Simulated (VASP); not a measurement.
# GaPt2F (P6/mmm) in VASP: a series of runs

Runs on GaPt2F. Level: PBE. Tasks: single point.

Program: VASP 6.6.1. These are calculated values, not measurements. Logs are shortened: lines on timing, memory, paths and dates and some standing lists are left out, and cuts for length are marked.

## Step 1: The cell of the first run

The structure is hexagonal, space group P6/mmm (No. 191). The conventional cell has a = 3.378 Å, b = 3.378 Å, c = 6.136 Å, α = 90.00°, β = 90.00°, γ = 120.00°. Ga (site symmetry 6/mmm) has 2 Pt at 1.68 Å within 2.2 Å. Within 1.9 Å of Pt (site symmetry 6mm) lie 1 F at 1.39 Å and 1 Ga at 1.68 Å. Within 1.9 Å of F (site symmetry 6/mmm) lie 2 Pt at 1.39 Å.

The cell was generated, and may not be a known phase.

## Step 2: Single point, PBE, collinear spin

The input, INCAR:

```
PREC = Accurate
ENCUT = 700
EDIFF = 1E-6
ISMEAR = 0
SIGMA = 0.1
LREAL = False
LASPH = True
NELM = 200
ALGO = Normal
ISIF = 2
LWAVE = False
LCHARG = True
ISPIN = 2
MAGMOM = 0 1 1 0
LORBIT = 11
LMAXMIX = 4
GGA = PE
LELF = True
LVHAR = True
NBANDS = 40
GGA_COMPAT = False
```

The input, KPOINTS:

```
Automatic mesh
0
Gamma
  6 6 4
```

The input, POSCAR:

```
GaPt2F
1.0
    3.3781497800      0.0000000000      0.0000000000
   -1.6890748900      2.9255635300      0.0000000000
    0.0000000000      0.0000000000      6.1358355300
Ga Pt F
1 2 1
Direct
    0.0000000000      0.0000000000      0.0000000000
    0.0000000000      0.0000000000      0.2735285200
    0.0000000000      0.0000000000      0.7264714800
    0.0000000000      0.0000000000      0.5000000000
```

Potentials or basis: VASP PAW PBE potentials, release 64 (Ga_d, Pt_sv_GW, F).

The run is started by

```sh
cat potpaw_PBE.64/Ga_d/POTCAR potpaw_PBE.64/Pt_sv_GW/POTCAR potpaw_PBE.64/F/POTCAR > POTCAR
mpirun -np 1 vasp_std > vasp.out
```

OUTCAR:

```text
PREC = Accurate
   ENCUT = 700
   EDIFF = 1E-6
   ISMEAR = 0
   LREAL = False
   LASPH = True
   NELM = 200
   ISIF = 2
   ISPIN = 2
   LORBIT = 11
   GGA = PE

 ion  position               nearest neighbor table
   1  0.000  0.000  0.000-   2 1.68   3 1.68
   2  0.000  0.000  0.274-   4 1.39   1 1.68   3 2.78
   3  0.000  0.000  0.726-   4 1.39   1 1.68   2 2.78
   4  0.000  0.000  0.500-   2 1.39   3 1.39

  LATTYP: Found a hexagonal cell.
 ALAT       =     3.3781497800
 C/A-ratio  =     1.8163302191

  Lattice vectors:

 A1 = (   3.3781497800,   0.0000000000,   0.0000000000)
 A2 = (  -1.6890748900,   2.9255635300,   0.0000000000)
 A3 = (   0.0000000000,   0.0000000000,   6.1358355300)

Analysis of symmetry for initial positions (statically):
=====================================================================
 Subroutine PRICEL returns:
 Original cell was already a primitive cell.

 Routine SETGRP: Setting up the symmetry group for a
 hexagonal supercell.

 Subroutine GETGRP returns: Found 24 space group operations
 (whereof 24 operations were pure point group operations)
 out of a pool of 24 trial point group operations.

The static configuration has the point symmetry D_6h.

Analysis of symmetry for dynamics (positions and initial velocities):
=====================================================================
 Subroutine PRICEL returns:
 Original cell was already a primitive cell.

 Routine SETGRP: Setting up the symmetry group for a
 hexagonal supercell.

 Subroutine GETGRP returns: Found 24 space group operations
 (whereof 24 operations were pure point group operations)
 out of a pool of 24 trial point group operations.

The dynamic configuration has the point symmetry D_6h.

Analysis of structural, dynamic, and magnetic symmetry:
=====================================================================
 Subroutine PRICEL returns:
 Original cell was already a primitive cell.

 Routine SETGRP: Setting up the symmetry group for a
 hexagonal supercell.

 Subroutine GETGRP returns: Found 24 space group operations
 (whereof 24 operations were pure point group operations)
 out of a pool of 24 trial point group operations.

The overall configuration has the point symmetry D_6h.

 Subroutine INISYM returns: Found 24 space group operations
[... 122 lines left out ...]
   GGA     = PE    functional components
   LHFCALC =     F    Hartree Fock is set to
   AEXX    =    0.0000 exact exchange contribution
   IVDW    =     0    specifies the selected vdW correction
   LEPSILON=     F    determine dielectric tensor
   LRPA    =     F    only Hartree local field effects (RPA)
 spin polarized calculation
 Gauss-broadening in eV      SIGMA  =   0.10
  energy-cutoff  :      700.00
  volume of cell :       60.64
 maximum number of plane-waves:      2601
 NGX is ok and might be reduce to    30

 number of electron      56.0000001 magnetization      -0.0006505

 number of electron      56.0000001 magnetization       0.0001247

 Free energy of the ion-electron system (eV)
  ---------------------------------------------------
  ext. energy  EPLUGINS =         0.00000000
  ---------------------------------------------------
  free energy    TOTEN  =        26.67330773 eV

  energy without entropy =       26.67687987  energy(sigma->0) =       26.67509380

 E-fermi :   7.8467     XC(G=0): -11.6725

 val. band max:        7.8102502179   @ k =   0.3333  -0.0000   0.5000
 cond. band min:       7.9497535049   @ k =   0.5000  -0.0000   0.0000
 fundamental gap:      0.1395032870
 Fermi energy:         7.8467379565

 spin component 1

 k-point     1 :       0.0000    0.0000    0.0000
  band No.  band energies     occupation
      1     -92.1664      1.00000
      2     -92.1418      1.00000
      3     -50.1328      1.00000
      4     -49.3987      1.00000
      5     -45.6634      1.00000
      6     -45.6634      1.00000
[... 892 lines left out ...]
     39      23.5818      0.00000
     40      23.5818      0.00000
 Fermi energy:         7.8467379565

 spin component 2

 k-point     1 :       0.0000    0.0000    0.0000
  band No.  band energies     occupation
      1     -92.1663      1.00000
      2     -92.1417      1.00000
      3     -50.1328      1.00000
      4     -49.3987      1.00000
      5     -45.6633      1.00000
      6     -45.6633      1.00000
[... 892 lines left out ...]
     39      23.5818      0.00000
     40      23.5818      0.00000

------------------------ aborting loop because EDIFF is reached ----------------------------------------

  FORCE on cell =-STRESS in cart. coord.  units (eV):
  Direction    XX          YY          ZZ          XY          YZ          ZX
  --------------------------------------------------------------------------------------
  -------------------------------------------------------------------------------------
  Total        0.7257315      0.7257315    335.6773221      0.0000000      0.0000000     -0.0000000
  in kB       19.1745166     19.1745166   8868.9139164      0.0000000      0.0000000     -0.0000000
  external PRESSURE =    2969.0876499 kB  Pullay stress =       0.0000000 kB

 VOLUME and BASIS-vectors are now :
 -----------------------------------------------------------------------------
  energy-cutoff  :      700.00
  volume of cell :       60.64
      direct lattice vectors                 reciprocal lattice vectors
     3.378149780  0.000000000  0.000000000     0.296020030  0.170907244  0.000000000
    -1.689074890  2.925563530  0.000000000     0.000000000  0.341814488  0.000000000
     0.000000000  0.000000000  6.135835530     0.000000000  0.000000000  0.162976989

 POSITION                                       TOTAL-FORCE (eV/Angst)
 -----------------------------------------------------------------------------------
      0.00000      0.00000      0.00000        -0.000000      0.000000      0.000000
      0.00000      0.00000      1.67833         0.000000      0.000000    -22.696825
      0.00000      0.00000      4.45751        -0.000000     -0.000000     22.696825
      0.00000      0.00000      3.06792        -0.000000      0.000000      0.000000
 -----------------------------------------------------------------------------------
    total drift:                               -0.000000      0.000000      0.000000

  FREE ENERGIE OF THE ION-ELECTRON SYSTEM (eV)
  ---------------------------------------------------
  free  energy   TOTEN  =        26.6733077311 eV

  energy  without entropy=       26.6768798655  energy(sigma->0) =       26.67509380

 total charge

# of ion       s       p       d       f       tot
--------------------------------------------------
    1        1.446   1.450  10.915   0.000  13.811
    2        6.060   6.214   8.161   0.322  20.757
    3        6.060   6.214   8.161   0.322  20.757
    4        1.836   4.833   0.000   0.000   6.669
--------------------------------------------------
tot         15.403  18.711  27.238   0.643  61.995

 magnetization (x)

# of ion       s       p       d       f       tot
--------------------------------------------------
    1       -0.000   0.000   0.000   0.000  -0.000
    2        0.000   0.000   0.000   0.000   0.000
    3        0.000   0.000   0.000   0.000   0.000
    4       -0.000  -0.000   0.000   0.000  -0.000
--------------------------------------------------
tot          0.000  -0.000   0.000   0.000   0.000
```

Wall time 3.5 min (1 thread of AMD EPYC 7R13 (Zen 3), shared host); peak memory 0.29 GiB.

What came out:

```
Free energy            : 26.6733 eV
Pressure               : 296.9 GPa
Largest force          : 22.697 eV/Å
Band gap on the k mesh : zero (filled and empty bands overlap)
Net moment             : 0.00 μB per cell
```

Forces on the atoms (eV/Å):
```
Ga    0.000   0.000   0.000
Pt    0.000   0.000 -22.697
Pt    0.000   0.000  22.697
F     0.000   0.000   0.000
```

Stress tensor (GPa, compression positive):
```
  1.92   0.00   0.00
  0.00   1.92   0.00
  0.00   0.00 886.89
```

Levels at points of the mesh, in eV from the Fermi level:
Spin up:
```csv
k point,band 25,band 26,band 27,band 28,band 29,band 30,band 31,band 32
"(0.00, 0.00, 0.00)",-3.58,-3.58,-2.57,-2.57,2.81,4.08,9.64,9.64
"(0.50, 0.00, 0.00)",-2.50,-2.36,-1.55,0.10,0.65,2.05,3.83,5.12
"(0.00, 0.00, 0.50)",-3.57,-2.85,-1.15,-0.27,-0.27,4.03,8.10,8.10
"(0.50, 0.00, 0.50)",-2.32,-1.15,-0.84,-0.41,0.69,1.00,1.46,5.37
```
Spin down:
| k point | band 24 | band 25 | band 26 | band 27 | band 28 | band 29 | band 30 | band 31 | band 32 | band 33 |
| --- | --- | --- | --- | --- | --- | --- | --- | --- | --- | --- |
| (0.00, 0.00, 0.00) | -3.88 | -3.58 | -3.58 | -2.57 | -2.57 | 2.81 | 4.08 | 9.64 | 9.64 | 10.83 |
| (0.50, 0.00, 0.00) | -2.99 | -2.50 | -2.36 | -1.55 | 0.10 | 0.65 | 2.05 | 3.83 | 5.12 | 6.66 |
| (0.00, 0.00, 0.50) | -3.57 | -3.57 | -2.85 | -1.15 | -0.27 | -0.27 | 4.03 | 8.10 | 8.10 | 10.18 |
| (0.50, 0.00, 0.50) | -2.54 | -2.32 | -1.15 | -0.84 | -0.41 | 0.69 | 1.00 | 1.46 | 5.37 | 7.21 |

Caveat: atoms lie so close that the PAW spheres overlap strongly, which falsifies energies and pressures; the stress differs along the axes, from 2 to 887 GPa; spin-orbit coupling is left out, which moves the levels of the heavy elements; forces of over 1 eV/Å act on the atoms, so gaps and moduli don't describe the material at rest.

## Step 3: Single point, PBE, collinear spin

This run uses another cell than the first one, of 15.52 Å³/atom.

The input, INCAR:

```
ALGO = Normal ; EDIFF = 1E-6
ENCUT = 700 ; GGA = PE
GGA_COMPAT = F ; ISIF = 2
ISMEAR = 0 ; ISPIN = 2
LASPH = T ; LCHARG = F
LMAXMIX = 4 ; LORBIT = 11
LREAL = F ; LWAVE = F
MAGMOM = 0 1 1 0 ; NBANDS = 40
NELM = 200 ; PREC = Accurate
SIGMA = 0.1
```

The input, KPOINTS:

```
k-points
0
Gamma
  6 6 2
```

The input, POSCAR:

```
GaPt2F
1.0
    2.8420476706      0.0000000000      0.0000000000
   -1.4210238353      2.4612854815      0.0000000000
    0.0000000000      0.0000000000      8.8761822833
Ga Pt F
1 2 1
Direct
    0.0000000000      0.0000000000      0.0000000000
    0.0000000000      0.0000000000      0.2621320730
    0.0000000000      0.0000000000      0.7378679270
    0.0000000000      0.0000000000      0.5000000000
```

Potentials or basis: VASP PAW PBE potentials, release 64 (Ga_d, Pt_sv_GW, F).

The run is started by

```sh
cat potpaw_PBE.64/Ga_d/POTCAR potpaw_PBE.64/Pt_sv_GW/POTCAR potpaw_PBE.64/F/POTCAR > POTCAR
mpirun -np 1 vasp_std > vasp.out
```

OUTCAR:

```text
EDIFF = 1E-6
   ENCUT = 700
   GGA = PE
   ISIF = 2
   ISMEAR = 0
   ISPIN = 2
   LASPH = T
   LORBIT = 11
   LREAL = F
   NELM = 200
   PREC = Accurate

 ion  position               nearest neighbor table
   1  0.000  0.000  0.000-   2 2.33   3 2.33
   2  0.000  0.000  0.262-   4 2.11   1 2.33
   3  0.000  0.000  0.738-   4 2.11   1 2.33
   4  0.000  0.000  0.500-   2 2.11   3 2.11

  LATTYP: Found a hexagonal cell.
 ALAT       =     2.8420476706
 C/A-ratio  =     3.1231644617

  Lattice vectors:

 A1 = (   2.8420476706,   0.0000000000,   0.0000000000)
 A2 = (  -1.4210238353,   2.4612854815,   0.0000000000)
 A3 = (   0.0000000000,   0.0000000000,   8.8761822833)

Analysis of symmetry for initial positions (statically):
=====================================================================
 Subroutine PRICEL returns:
 Original cell was already a primitive cell.

 Routine SETGRP: Setting up the symmetry group for a
 hexagonal supercell.

 Subroutine GETGRP returns: Found 24 space group operations
 (whereof 24 operations were pure point group operations)
 out of a pool of 24 trial point group operations.

The static configuration has the point symmetry D_6h.

Analysis of symmetry for dynamics (positions and initial velocities):
=====================================================================
 Subroutine PRICEL returns:
 Original cell was already a primitive cell.

 Routine SETGRP: Setting up the symmetry group for a
 hexagonal supercell.

 Subroutine GETGRP returns: Found 24 space group operations
 (whereof 24 operations were pure point group operations)
 out of a pool of 24 trial point group operations.
[... 153 lines left out ...]
  ext. energy  EPLUGINS =         0.00000000
  ---------------------------------------------------
  free energy    TOTEN  =       -18.53219869 eV

  energy without entropy =      -18.52613334  energy(sigma->0) =      -18.52916601

 E-fermi :   5.9665     XC(G=0): -12.0232

 val. band max:        5.7151387613   @ k =   0.0000   0.0000   0.5000
 cond. band min:       6.0359547634   @ k =   0.3333   0.1667   0.0000
 fundamental gap:      0.3208160021
 Fermi energy:         5.9665343397

 spin component 1

 k-point     1 :       0.0000    0.0000    0.0000
  band No.  band energies     occupation
      1     -92.1907      1.00000
      2     -92.1905      1.00000
      3     -46.4099      1.00000
      4     -46.4076      1.00000
      5     -46.1296      1.00000
      6     -46.1296      1.00000
[... 591 lines left out ...]
     39      19.0550      0.00000
     40      23.3136      0.00000
 Fermi energy:         5.9665343397

 spin component 2

 k-point     1 :       0.0000    0.0000    0.0000
  band No.  band energies     occupation
      1     -92.1907      1.00000
      2     -92.1905      1.00000
      3     -46.4100      1.00000
      4     -46.4076      1.00000
      5     -46.1296      1.00000
      6     -46.1296      1.00000
[... 591 lines left out ...]
     39      19.0548      0.00000
     40      23.3134      0.00000

------------------------ aborting loop because EDIFF is reached ----------------------------------------

  FORCE on cell =-STRESS in cart. coord.  units (eV):
  Direction    XX          YY          ZZ          XY          YZ          ZX
  --------------------------------------------------------------------------------------
  -------------------------------------------------------------------------------------
  Total       -0.0374133     -0.0374133      0.1993586      0.0000000      0.0000000      0.0000000
  in kB       -0.9654207     -0.9654207      5.1442954      0.0000000      0.0000000      0.0000000
  external PRESSURE =       1.0711513 kB  Pullay stress =       0.0000000 kB

 VOLUME and BASIS-vectors are now :
 -----------------------------------------------------------------------------
  energy-cutoff  :      700.00
  volume of cell :       62.09
      direct lattice vectors                 reciprocal lattice vectors
     2.842047671  0.000000000  0.000000000     0.351858982  0.203145878  0.000000000
    -1.421023835  2.461285482  0.000000000     0.000000000  0.406291756  0.000000000
     0.000000000  0.000000000  8.876182283     0.000000000  0.000000000  0.112661048

 POSITION                                       TOTAL-FORCE (eV/Angst)
 -----------------------------------------------------------------------------------
      0.00000      0.00000      0.00000        -0.000000      0.000000      0.000000
      0.00000      0.00000      2.32673        -0.000000     -0.000000     -0.078868
      0.00000      0.00000      6.54945         0.000000     -0.000000      0.078868
      0.00000      0.00000      4.43809        -0.000000      0.000000      0.000000
 -----------------------------------------------------------------------------------
    total drift:                               -0.000000     -0.000000     -0.000000

  FREE ENERGIE OF THE ION-ELECTRON SYSTEM (eV)
  ---------------------------------------------------
  free  energy   TOTEN  =       -18.5321986866 eV

  energy  without entropy=      -18.5261333396  energy(sigma->0) =      -18.52916601

 total charge

# of ion       s       p       d       f       tot
--------------------------------------------------
    1        0.993   0.772  10.003   0.000  11.769
    2        4.100   6.067   7.451   0.019  17.637
    3        4.100   6.067   7.451   0.019  17.637
    4        1.729   4.330   0.000   0.000   6.060
--------------------------------------------------
tot         10.922  17.236  24.905   0.038  53.102

 magnetization (x)

# of ion       s       p       d       f       tot
--------------------------------------------------
    1        0.000  -0.000   0.000   0.000   0.000
    2       -0.000  -0.000   0.000  -0.000   0.000
    3       -0.000  -0.000   0.000  -0.000   0.000
    4        0.000   0.000   0.000   0.000   0.000
--------------------------------------------------
tot         -0.000   0.000   0.000  -0.000   0.000
```

OSZICAR:

```text
N       E                     dE             d eps       ncg     rms          rms(c)
DAV:   1     0.880215672783E+03    0.88022E+03   -0.38967E+04  2904   0.260E+03
DAV:   2     0.653398008327E+02   -0.81488E+03   -0.77767E+03  2624   0.786E+02
DAV:   3    -0.206748468796E+02   -0.86015E+02   -0.83350E+02  2552   0.204E+02
DAV:   4    -0.238737118802E+02   -0.31989E+01   -0.31817E+01  2584   0.399E+01
DAV:   5    -0.239290137947E+02   -0.55302E-01   -0.55289E-01  2632   0.540E+00    0.877E+01
DAV:   6    -0.195127327299E+02    0.44163E+01   -0.21172E+01  2768   0.298E+01    0.436E+01
DAV:   7    -0.193338247905E+02    0.17891E+00   -0.85595E+00  2944   0.261E+01    0.216E+01
DAV:   8    -0.185102659578E+02    0.82356E+00   -0.27220E+00  2864   0.119E+01    0.376E+00
DAV:   9    -0.185302982443E+02   -0.20032E-01   -0.23275E-01  2520   0.292E+00    0.226E+00
DAV:  10    -0.185300034209E+02    0.29482E-03   -0.22380E-02  2792   0.920E-01    0.852E-01
DAV:  11    -0.185318798746E+02   -0.18765E-02   -0.36423E-03  2640   0.465E-01    0.440E-01
DAV:  12    -0.185321657872E+02   -0.28591E-03   -0.10163E-03  2720   0.202E-01    0.150E-01
DAV:  13    -0.185321839938E+02   -0.18207E-04   -0.72582E-05  2568   0.572E-02    0.638E-02
DAV:  14    -0.185321959081E+02   -0.11914E-04   -0.12720E-05  2744   0.252E-02    0.292E-02
DAV:  15    -0.185321986106E+02   -0.27025E-05   -0.72152E-06  2248   0.154E-02    0.133E-02
DAV:  16    -0.185321986866E+02   -0.76001E-07   -0.10555E-06  1808   0.685E-03
   1 F= -.18532199E+02 E0= -.18529166E+02  d E =-.606535E-02  mag=    -0.0003
```

stdout:

```text
POSCAR found type information on POSCAR GaPtF
 POSCAR found :  3 types and       4 ions
 scaLAPACK will be used
 LDA part: xc-table for (Slater+PW92), standard interpolation
 POSCAR, INCAR and KPOINTS ok, starting setup
 FFT: planning ... GRIDC
 FFT: planning ... GRID_SOFT
 FFT: planning ... GRID
 WAVECAR not read
 entering main loop
```

It took 3.5 min on 1 thread of Intel Xeon Platinum 8259CL at 2.50GHz (Skylake/Cascade Lake), shared host; peak memory 0.34 GiB.

What came out:

* Free energy: -18.5322 eV
* Pressure: 0.1 GPa
* Largest force: 0.079 eV/Å
* Band gap on the k mesh: zero (filled and empty bands overlap)
* Net moment: 0.00 μB per cell
* Valence electrons inside the program's atomic spheres: Ga 11.77; Pt 17.64; F 6.06

Forces on the atoms (eV/Å):
```
Ga   0.000  0.000  0.000
Pt   0.000  0.000 -0.079
Pt   0.000  0.000  0.079
F    0.000  0.000  0.000
```

Caveat: the k points lie up to 0.43 Å⁻¹ apart, too coarse for converged energies and pressures of a metal; spin-orbit coupling is left out, which moves the levels of the heavy elements.

The gap in the log of VASP goes by the Fermi energy; the results here count the filled bands.